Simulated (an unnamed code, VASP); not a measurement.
**CaBe2 in VASP and in the unnamed code**

```
Ca Be
1.0
    -2.52294    3.68437    3.78196
     2.52294   -3.68437    3.78196
     2.52294    3.68437   -3.78196
Ca Be
2 4
Direct
  0.26154 0.50000 0.76154
  0.73846 0.50000 0.23846
  0.27292 0.13644 0.13647
  0.99997 0.13644 0.86353
  0.72708 0.86356 0.86353
  0.00003 0.86356 0.13647
```

Alike in both runs: functional PBE; k mesh 10 × 10 × 10; occupations gaussian, width 0.1 eV; no spin polarisation.

The unnamed code relaxed the structure, and its values are those at the end. VASP's run is a single point on that final structure, the one shown.

```csv
,VASP,unnamed code
version,VASP 6.6.1,unnamed code
potentials or method,"VASP PAW PBE potentials, release 64 (Ca_sv, Be)","scalar-relativistic, plane waves, PAW"
plane-wave cutoff (eV),520,420
valence electrons in the cell,28,28
```

|  | VASP | unnamed code | unnamed code less VASP |
| --- | --- | --- | --- |
| gap on the k mesh at the Fermi level (eV) | none | none | - |
| pressure (GPa) | 0.1 | 0.0 | -0.06 |
| rms of the force components (eV/Å) | 0.003 | 0.000 | -0.0026 |

A gap of «none» marks a metal or a gap that the smearing closes.

Run times:

- unnamed code: 155 s of wall time on 1 thread of an Arm Neoverse V1, started by `dft run input.yaml --threads 1 --pin off --max-ram 2560MiB --backend cpu --events-out ev --progress --plain --runs-dir out`.

Each time is that of a single run on a host shared with other jobs, which can slow it. The unnamed code's time covers its whole relaxation, of 5 steps. The unnamed code was a development build. These times show the scale of the cost.
